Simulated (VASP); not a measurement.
# CoSi2 (I4/mmm) in VASP: further runs, part 2 of 3

VASP 6.6.1. The steps go on from the part before.

### Step 3. Single point, PBE

This run uses another cell than the first one, of the same volume but with other edges.

INCAR reads:

```
SYSTEM = CoSi2
PREC = Accurate ; ENCUT = 520
EDIFF = 1E-7 ; ISMEAR = 0
SIGMA = 0.15 ; LREAL = .False.
LASPH = .True. ; NELM = 80
ALGO = Normal ; ISIF = 2
LWAVE = .False. ; LCHARG = .False.
GGA = PE ; NBANDS = 16
```

KPOINTS reads:

```
Automatic mesh
0
Gamma
  18 18 18
  0 0 0
```

POSCAR reads:

```
CoSi2
1.0
    0.0000000000      2.3876744660      3.3761716950
    2.3876744660      0.0000000000      3.3761716950
    2.3876744660      2.3876744660      0.0000000000
Co Si
1 2
Direct
    0.0000000000      0.0000000000      0.0000000000
    0.2500000000      0.2500000000      0.2500000000
    0.7500000000      0.7500000000      0.7500000000
```

Potentials or basis: VASP PAW PBE potentials, release 64 (Co, Si).

Launch:

```bash
$ cat potpaw_PBE.64/Co/POTCAR potpaw_PBE.64/Si/POTCAR > POTCAR
$ mpirun -np 1 vasp_std > vasp.out
```

OUTCAR:

```text
SYSTEM = CoSi2
   PREC = Accurate
   ENCUT = 520
   EDIFF = 1E-7
   ISMEAR = 0
   LREAL = .False.
   LASPH = .True.
   NELM = 80
   ISIF = 2
   GGA = PE

 ion  position               nearest neighbor table
   1  0.000  0.000  0.000-   3 2.39   3 2.39   3 2.39   2 2.39   3 2.39   2 2.39   2 2.39   2 2.39

   2  0.250  0.250  0.250-   1 2.39   1 2.39   1 2.39   1 2.39   3 2.39   3 2.39   3 2.39   3 2.39

   3  0.750  0.750  0.750-   1 2.39   1 2.39   1 2.39   1 2.39   2 2.39   2 2.39   2 2.39   2 2.39

  LATTYP: Found a body centered tetragonal cell.
 ALAT       =     3.3766816123
 C/A-ratio  =     1.9996979772

  Lattice vectors:

 A1 = (  -2.3876744660,   0.0000000000,   3.3761716950)
 A2 = (   2.3876744660,   0.0000000000,   3.3761716950)
 A3 = (   0.0000000000,   2.3876744660,  -3.3761716950)

Analysis of symmetry for initial positions (statically):
=====================================================================
 Subroutine PRICEL returns:
 Original cell was already a primitive cell.

 Routine SETGRP: Setting up the symmetry group for a
 body centered tetragonal supercell.

 Subroutine GETGRP returns: Found 16 space group operations
 (whereof 16 operations were pure point group operations)
 out of a pool of 16 trial point group operations.

The static configuration has the point symmetry D_4h.

Analysis of symmetry for dynamics (positions and initial velocities):
=====================================================================
 Subroutine PRICEL returns:
 Original cell was already a primitive cell.

 Routine SETGRP: Setting up the symmetry group for a
 body centered tetragonal supercell.

 Subroutine GETGRP returns: Found 16 space group operations
 (whereof 16 operations were pure point group operations)
 out of a pool of 16 trial point group operations.

The dynamic configuration has the point symmetry D_4h.

 Subroutine INISYM returns: Found 16 space group operations
 (whereof 16 operations are pure point group operations),
 and found     1 'primitive' translations

----------------------------------------------------------------------------------------

                                     Primitive cell

  volume of cell :      38.4950

  direct lattice vectors                    reciprocal lattice vectors
     0.000000000  2.387674466  3.376171695    -0.209408781  0.209408781  0.148096734
     2.387674466  0.000000000  3.376171695     0.209408781 -0.209408781  0.148096734
     2.387674466  2.387674466  0.000000000     0.209408781  0.209408781 -0.148096734

  length of vectors
     4.135157152  4.135157152  3.376681612     0.331114358  0.331114358  0.331114358

  position of ions in fractional coordinates (direct lattice)
     0.000000000  0.000000000  0.000000000
     0.250000000  0.250000000  0.250000000
     0.750000000  0.750000000  0.750000000

  ion indices of the primitive-cell ions
   primitive index   ion index
                 1           1
                 2           2
                 3           3

----------------------------------------------------------------------------------------

 KPOINTS: Automatic mesh

Automatic generation of k-mesh.
 Grid dimensions read from file:
 generate k-points for:   18   18   18

 Generating k-lattice:

  Cartesian coordinates                     Fractional coordinates (reciprocal lattice)
    -0.011633821  0.011633821  0.008227596     0.055555556  0.000000000  0.000000000
     0.011633821 -0.011633821  0.008227596     0.000000000  0.055555556  0.000000000
     0.011633821  0.011633821 -0.008227596     0.000000000  0.000000000  0.055555556

  Length of vectors
     0.018395242  0.018395242  0.018395242

  Shift w.r.t. Gamma in fractional coordinates (k-lattice)
     0.000000000  0.000000000  0.000000000

 Subroutine IBZKPT returns following result:
 ===========================================

 Found    480 irreducible k-points:

 Following reciprocal coordinates:
            Coordinates               Weight
  0.000000  0.000000  0.000000      1.000000
  0.055556  0.000000  0.000000      8.000000
  0.111111  0.000000  0.000000      8.000000
  0.166667  0.000000  0.000000      8.000000
  0.222222 -0.000000  0.000000      8.000000
  0.277778  0.000000  0.000000      8.000000
[... 16 lines left out ...]
 -0.277778  0.055556  0.000000      8.000000
 -0.222222  0.055556  0.000000      8.000000
 [... further k-points ...]
   k-points           NKPTS =    480   k-points in BZ     NKDIM =    480   number of bands    NBANDS=     16
   number of dos      NEDOS =    301   number of ions     NIONS =      3
   total plane-waves  NPLWV =  28672
   dimension x,y,z NGX =    32 NGY =   32 NGZ =   28
   dimension x,y,z NGXF=    64 NGYF=   64 NGZF=   56
   ions per type =               1   2
   NGX,Y,Z   is equivalent  to a cutoff of  12.86, 12.86, 13.79 a.u.
   NGXF,Y,Z  is equivalent  to a cutoff of  25.73, 25.73, 27.57 a.u.
 SYSTEM =  CoSi2
   PREC   = accura    normal or accurate (medium, high low for compatibility)
   ISTART =      0    job   : 0-new  1-cont  2-samecut
   ICHARG =      2    charge: 1-file 2-atom 10-const
   ISPIN  =      1    spin polarized calculation?
   LNONCOLLINEAR =      F non collinear calculations
   LSORBIT =      F    spin-orbit coupling
   LASPH  =      T    aspherical Exc in radial PAW
   ENCUT  =  520.0 eV  38.22 Ry    6.18 a.u.   7.69  7.69  6.28*2*pi/ulx,y,z
   NELM   =     80;   NELMIN=  2; NELMDL= -5     # of ELM steps
   EDIFF  = 0.1E-06   stopping-criterion for ELM
   LREAL  =      F    real-space projection
   EDIFFG = 0.1E-05   stopping-criterion for IOM
   NSW    =      0    number of steps for IOM
   IBRION =     -1    ionic relax: 0-MD 1-quasi-New 2-CG
   NFREE  =      0    steps in history (QN), initial steepest desc. (CG)
   ISIF   =      2    stress and relaxation
   ISYM   =      2    0-nonsym 1-usesym 2-fastsym
   POTIM  = 0.5000    time-step for ionic-motion
   TEBEG  =    0.0;   TEEND  =   0.0 temperature during run
   PSTRESS=    0.0 pullay stress
   NELECT =      17.0000    total number of electrons
   NUPDOWN=      -1.0000    fix difference up-down
   EMIN   =  10.00;   EMAX   =-10.00  energy-range for DOS
   EFERMI =   0.00;   METHOD = LEGACY
   ISMEAR =     0;   SIGMA  =   0.15  broadening in eV -4-tet -1-fermi 0-gaus
   EFERMI_NEDOS =   21; number of points for ismear=-14 and -15
   IALGO  =     38    algorithm
   IMIX   =      4    mixing-type and parameters
     AMIX     =   0.40;   BMIX     =  1.00
     AMIX_MAG =   1.60;   BMIX_MAG =  1.00
  volume/ion in A,a.u.               =      12.83        86.59
  Fermi-wavevector in a.u.,A,eV,Ry     =   1.246684  2.355890 21.146444  1.554220
  Thomas-Fermi vector in A             =   2.380850
   LORBIT       =      0    0 simple, 1 ext, 2 COOP (PROOUT), +10 PAW based schemes
   GGA     = PE    functional components
   LHFCALC =     F    Hartree Fock is set to
   AEXX    =    0.0000 exact exchange contribution
   IVDW    =     0    specifies the selected vdW correction
   LEPSILON=     F    determine dielectric tensor
   LRPA    =     F    only Hartree local field effects (RPA)
 non-spin polarized calculation
 Gauss-broadening in eV      SIGMA  =   0.15
  energy-cutoff  :      520.00
  volume of cell :       38.50
 maximum number of plane-waves:      1060
   NGX = 15   NGY = 15   NGZ = 13

 number of electron      17.0000001 magnetization

 Free energy of the ion-electron system (eV)
  ---------------------------------------------------
  ext. energy  EPLUGINS =         0.00000000
  ---------------------------------------------------
  free energy    TOTEN  =       -18.46673440 eV

  energy without entropy =      -18.45188557  energy(sigma->0) =      -18.45930999

 E-fermi :  10.2163     XC(G=0): -11.7443

 val. band max:       10.2151447461   @ k =  -0.3333   0.2222   0.1111
 cond. band min:      10.2214915367   @ k =   0.4444   0.1111   0.2222
 fundamental gap:      0.0063467906
 Fermi energy:        10.2163137722

 k-point     1 :       0.0000    0.0000    0.0000
  band No.  band energies     occupation
      1      -3.6081      2.00000
      2       6.0680      2.00000
      3       6.0680      2.00000
      4       7.2391      2.00000
      5       7.5025      2.00000
      6       8.5254      2.00000
[... 8 lines left out ...]
     15      16.2278      0.00000
     16      19.0291      0.00000
[... 419 lines left out ...]
 k-point    24 :      -0.2222    0.0556    0.0000
  band No.  band energies     occupation
      1      -2.5608      2.00000
      2       3.4319      2.00000
      3       6.6014      2.00000
      4       6.9594      2.00000
      5       7.6643      2.00000
      6       7.9743      2.00000
[... 8 lines left out ...]
     15      17.5958      0.00000
     16      18.0003      0.00000

 [... further k-points ...]
[... 5 lines left out ...]
  --------------------------------------------------------------------------------------
  -------------------------------------------------------------------------------------
  Total        4.2614708      4.2614708     -4.3131285      0.0000000     -0.0000000     -0.0000000
  in kB      177.3639488    177.3639488   -179.5139592      0.0000000     -0.0000000     -0.0000000
  external PRESSURE =      58.4046461 kB  Pullay stress =       0.0000000 kB

 VOLUME and BASIS-vectors are now :
 -----------------------------------------------------------------------------
  energy-cutoff  :      520.00
  volume of cell :       38.50
      direct lattice vectors                 reciprocal lattice vectors
     0.000000000  2.387674466  3.376171695    -0.209408781  0.209408781  0.148096734
     2.387674466  0.000000000  3.376171695     0.209408781 -0.209408781  0.148096734
     2.387674466  2.387674466  0.000000000     0.209408781  0.209408781 -0.148096734

 POSITION                                       TOTAL-FORCE (eV/Angst)
 -----------------------------------------------------------------------------------
      0.00000      0.00000      0.00000         0.000000      0.000000      0.000000
      1.19384      1.19384      1.68809        -0.000000      0.000000      0.000000
      3.58151      3.58151      5.06426         0.000000     -0.000000     -0.000000
 -----------------------------------------------------------------------------------
    total drift:                                0.000000     -0.000000     -0.000000

  FREE ENERGIE OF THE ION-ELECTRON SYSTEM (eV)
  ---------------------------------------------------
  free  energy   TOTEN  =       -18.4667344014 eV

  energy  without entropy=      -18.4518855734  energy(sigma->0) =      -18.45930999
```

OSZICAR:

```text
N       E                     dE             d eps       ncg     rms          rms(c)
DAV:   1     0.597918974698E+02    0.59792E+02   -0.67683E+03 15440   0.101E+03
DAV:   2    -0.171226861488E+02   -0.76915E+02   -0.68687E+02 17144   0.200E+02
DAV:   3    -0.202771067927E+02   -0.31544E+01   -0.30781E+01 20056   0.445E+01
DAV:   4    -0.203327883678E+02   -0.55682E-01   -0.55646E-01 19184   0.570E+00
DAV:   5    -0.203345120086E+02   -0.17236E-02   -0.17236E-02 20704   0.104E+00    0.157E+01
DAV:   6    -0.271311959136E+02   -0.67967E+01   -0.33626E+01 16336   0.122E+02    0.254E+01
DAV:   7    -0.184731533323E+02    0.86580E+01   -0.15220E+01 18504   0.958E+01    0.392E+00
DAV:   8    -0.184986175357E+02   -0.25464E-01   -0.13859E+00 20968   0.105E+01    0.234E+00
DAV:   9    -0.184684571018E+02    0.30160E-01   -0.10013E-01 18504   0.563E+00    0.583E-01
DAV:  10    -0.184671093812E+02    0.13477E-02   -0.94136E-03 21808   0.191E+00    0.229E-01
DAV:  11    -0.184667179160E+02    0.39147E-03   -0.14125E-03 21112   0.686E-01    0.746E-02
DAV:  12    -0.184667390927E+02   -0.21177E-04   -0.99750E-05 20752   0.707E-02    0.185E-02
DAV:  13    -0.184667344195E+02    0.46731E-05   -0.78666E-06 22800   0.421E-02    0.101E-02
DAV:  14    -0.184667344014E+02    0.18147E-07   -0.98201E-07 19584   0.657E-03
   1 F= -.18466734E+02 E0= -.18459310E+02  d E =-.148488E-01
```

Run time: 5.9 min. Hardware: 1 thread of Intel Xeon Platinum 8375C at 2.90GHz (Ice Lake), shared host; peak memory 0.4 GiB.

What came out:

| Property | Result |
| --- | --- |
| Free energy | -18.4667 eV |
| Pressure | 5.8 GPa |
| Band gap on the k mesh | zero (an odd number of electrons rules out a gap without spin polarisation) |

Levels at points of the mesh, in eV from the Fermi level:
```
           k point  band 7  band 8  band 9  band 10  band 11  band 12
(0.00, 0.00, 0.00)   -1.15    1.51    1.68     1.68     2.05     3.91
(0.50, 0.00, 0.00)   -1.52   -0.91    0.48     1.29     2.97     3.87
(0.50, 0.50, 0.00)   -2.16   -2.16   -0.99     2.90     3.10     7.47
(0.50, 0.00, 0.50)   -2.31   -0.98   -0.68     0.50     2.44     5.74
```

Caveat: the cell stands under pressure; the run has no spin polarisation. Spin polarisation is off, so any magnetic state and its effect on volume and gap are missing.

### Step 4. Single point, PBE

This run uses another cell than the first one, of the same volume but with other edges.

INCAR: that of step 3 with these lines changed.

```diff
@@ -2,3 +2,3 @@
 PREC = Accurate ; ENCUT = 520
-EDIFF = 1E-7 ; ISMEAR = 0
+EDIFF = 1E-6 ; ISMEAR = 0
 SIGMA = 0.15 ; LREAL = .False.
```

KPOINTS is that of step 3.

POSCAR reads:

```
CoSi2
1.0
    0.0000000000      2.8291237398      2.4047551788
    2.8291237398      0.0000000000      2.4047551788
    2.8291237398      2.8291237398      0.0000000000
Co Si
1 2
Direct
    0.0000000000      0.0000000000      0.0000000000
    0.2500000000      0.2500000000      0.2500000000
    0.7500000000      0.7500000000      0.7500000000
```

Potentials or basis: VASP PAW PBE potentials, release 64 (Co, Si).

Launch:

```bash
$ cat potpaw_PBE.64/Co/POTCAR potpaw_PBE.64/Si/POTCAR > POTCAR
$ mpirun -np 1 vasp_std > vasp.out
```

OUTCAR:

```text
SYSTEM = CoSi2
   PREC = Accurate
   ENCUT = 520
   EDIFF = 1E-6
   ISMEAR = 0
   LREAL = .False.
   LASPH = .True.
   NELM = 80
   ISIF = 2
   GGA = PE

 ion  position               nearest neighbor table
   1  0.000  0.000  0.000-   3 2.33   3 2.33   3 2.33   2 2.33   3 2.33   2 2.33   2 2.33   2 2.33

   2  0.250  0.250  0.250-   1 2.33   1 2.33   1 2.33   1 2.33   3 2.40   3 2.40   3 2.83   3 2.83
                             3 2.83   3 2.83
   3  0.750  0.750  0.750-   1 2.33   1 2.33   1 2.33   1 2.33   2 2.40   2 2.40   2 2.83   2 2.83
                             2 2.83   2 2.83

  LATTYP: Found a body centered tetragonal cell.
 ALAT       =     4.0009851625
 C/A-ratio  =     1.2020815280

  Lattice vectors:

 A1 = (   0.0000000000,  -2.8291237398,  -2.4047551788)
 A2 = (   0.0000000000,   2.8291237398,  -2.4047551788)
 A3 = (   2.8291237398,   0.0000000000,   2.4047551788)

Analysis of symmetry for initial positions (statically):
=====================================================================
 Subroutine PRICEL returns:
 Original cell was already a primitive cell.

[... 166 lines left out ...]
  ---------------------------------------------------
  free energy    TOTEN  =       -19.03923661 eV

  energy without entropy =      -19.02680762  energy(sigma->0) =      -19.03302211

 E-fermi :  10.0044     XC(G=0): -11.7414

 val. band max:       10.0028037973   @ k =  -0.3333  -0.0000   0.2222
 cond. band min:      10.0058842877   @ k =  -0.4444   0.3333   0.2222
 fundamental gap:      0.0030804905
 Fermi energy:        10.0044218570

 k-point     1 :       0.0000    0.0000    0.0000
  band No.  band energies     occupation
      1      -3.1563      2.00000
      2       5.5038      2.00000
      3       6.3591      2.00000
      4       6.3591      2.00000
      5       7.7982      2.00000
      6       8.4674      2.00000
[... 433 lines left out ...]
      3       6.1608      2.00000
      4       6.5533      2.00000
      5       7.5416      2.00000
      6       8.3055      2.00000
[... 8 lines left out ...]
     15      17.9259      0.00000
     16      18.2236      0.00000

 [... further k-points ...]
[... 5 lines left out ...]
  --------------------------------------------------------------------------------------
  -------------------------------------------------------------------------------------
  Total       -1.3868493     -1.3868493      4.2983958      0.0000000      0.0000000      0.0000000
  in kB      -57.7211668    -57.7211668    178.9007803      0.0000000      0.0000000      0.0000000
  external PRESSURE =      21.1528156 kB  Pullay stress =       0.0000000 kB

 VOLUME and BASIS-vectors are now :
 -----------------------------------------------------------------------------
  energy-cutoff  :      520.00
  volume of cell :       38.50
      direct lattice vectors                 reciprocal lattice vectors
     0.000000000  2.829123740  2.404755179    -0.176733168  0.176733168  0.207921374
     2.829123740  0.000000000  2.404755179     0.176733168 -0.176733168  0.207921374
     2.829123740  2.829123740  0.000000000     0.176733168  0.176733168 -0.207921374

 POSITION                                       TOTAL-FORCE (eV/Angst)
 -----------------------------------------------------------------------------------
      0.00000      0.00000      0.00000         0.000000      0.000000     -0.000000
      1.41456      1.41456      1.20238        -0.000000     -0.000000     -0.000000
      4.24369      4.24369      3.60713         0.000000      0.000000      0.000000
 -----------------------------------------------------------------------------------
    total drift:                               -0.000000     -0.000000      0.000000

  FREE ENERGIE OF THE ION-ELECTRON SYSTEM (eV)
  ---------------------------------------------------
  free  energy   TOTEN  =       -19.0392366062 eV

  energy  without entropy=      -19.0268076191  energy(sigma->0) =      -19.03302211
```

stdout:

```text
POSCAR found type information on POSCAR CoSi
 POSCAR found :  2 types and       3 ions
 scaLAPACK will be used
 LDA part: xc-table for (Slater+PW92), standard interpolation
 POSCAR, INCAR and KPOINTS ok, starting setup
 FFT: planning ... GRIDC
 FFT: planning ... GRID_SOFT
 FFT: planning ... GRID
 WAVECAR not read
 entering main loop
```

Run time: 5.9 min. Hardware: 1 thread of Intel Xeon Platinum 8375C at 2.90GHz (Ice Lake), shared host; peak memory 0.39 GiB.

What came out:

* Free energy: -19.0392 eV
* Pressure: 2.1 GPa
* Band gap on the k mesh: zero (an odd number of electrons rules out a gap without spin polarisation)

Stress tensor (GPa, compression positive):
```
-5.77  0.00  0.00
 0.00 -5.77  0.00
 0.00  0.00 17.89
```

Caveat: the run has no spin polarisation. Spin polarisation is off, so any magnetic state and its effect on volume and gap are missing.

(Part 2 of 3 ends here.)
